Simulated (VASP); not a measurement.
ZrH6: relaxation of cell and atoms with PBE

ZrH6:

```
Zr H
1.0
     3.37644    0.00000    0.00000
     0.00000    3.37644    0.00000
     0.00000    0.00000    3.37644
Zr H
1 6
Direct
  0.50000 0.50000 0.50000
  0.00000 0.00000 0.65210
  0.00000 0.00000 0.34790
  0.00000 0.65210 0.00000
  0.00000 0.34790 0.00000
  0.34790 0.00000 0.00000
  0.65210 0.00000 0.00000
```

The cell was generated, and may not be a known phase.

- Program: VASP 6.6.1
- Task: relaxation of cell and atoms
- Functional: PBE
- Potentials or basis: VASP PAW PBE potentials, release 64 (Zr_sv, H)
- Cutoff: 500 eV
- k mesh: 6 × 6 × 6
- Occupations: gaussian, width 0.1 eV
- Spin: no spin polarisation
- Dipole correction: no
- Further INCAR settings: ALGO = Normal; EDIFF = 1e-07; IBRION = 2; EDIFFG = -0.04; NSW = 90; ISIF = 3

| Quantity | Value |
| --- | --- |
| Relaxed volume | 5.46 Å³/atom |
| Relaxed cell | a = 3.368 Å, b = 3.368 Å, c = 3.368 Å, α = 90.00°, β = 90.00°, γ = 90.00° |
| Space group after relaxing (to 0.1 Å) | Pm-3m (No. 221) |
| Energy gained by relaxing | 0.3 meV/atom |
| Ionic steps | 2 |
| Pressure after relaxing | -0.5 GPa |
| Largest force after relaxing | 0.006 eV/Å |
| Band gap on the k mesh | zero (bands 9 and 10 overlap by 4.08 eV) |

Forces on the atoms (eV/Å):
```
Zr   0.000  0.000  0.000
H    0.000  0.000 -0.006
H    0.000  0.000  0.006
H    0.000 -0.006  0.000
H    0.000  0.006  0.000
H    0.006  0.000  0.000
H   -0.006  0.000  0.000
```

The path:
| step | energy change (eV) | largest force (eV/Å) | pressure (GPa) | volume (Å³) |
| --- | --- | --- | --- | --- |
| 1 | 0.0000 | 0.0344 | -1.42 | 38.49 |
| 2 | -0.0019 | 0.0058 | -0.53 | 38.22 |

Final structure:
```
Zr H
1.0
     3.36847    0.00000    0.00000
     0.00000    3.36847    0.00000
     0.00000    0.00000    3.36847
Zr H
1 6
Direct
  0.50000 0.50000 0.50000
  0.00000 0.00000 0.65161
  0.00000 0.00000 0.34839
  0.00000 0.65161 0.00000
  0.00000 0.34839 0.00000
  0.34839 0.00000 0.00000
  0.65161 0.00000 0.00000
```

Levels at points of the mesh, in eV from the Fermi level:
```
           k point  band 6  band 7  band 8  band 9  band 10  band 11  band 12  band 13
(0.00, 0.00, 0.00)   -6.38   -6.38    0.95    0.95     0.95     1.81     1.81     2.17
(0.50, 0.00, 0.00)   -9.90   -4.79   -1.89   -1.41    -1.41     2.45     3.13     4.12
(0.50, 0.50, 0.00)   -8.35   -8.35   -2.60    0.25     0.25     0.92     2.69     3.58
(0.50, 0.50, 0.50)   -9.20   -9.20   -6.25    2.67     2.67     2.67     3.76     3.76
```

Run time: 31 s on 1 thread of Intel Xeon 8481C (shared host), peak memory 0.16 GiB.
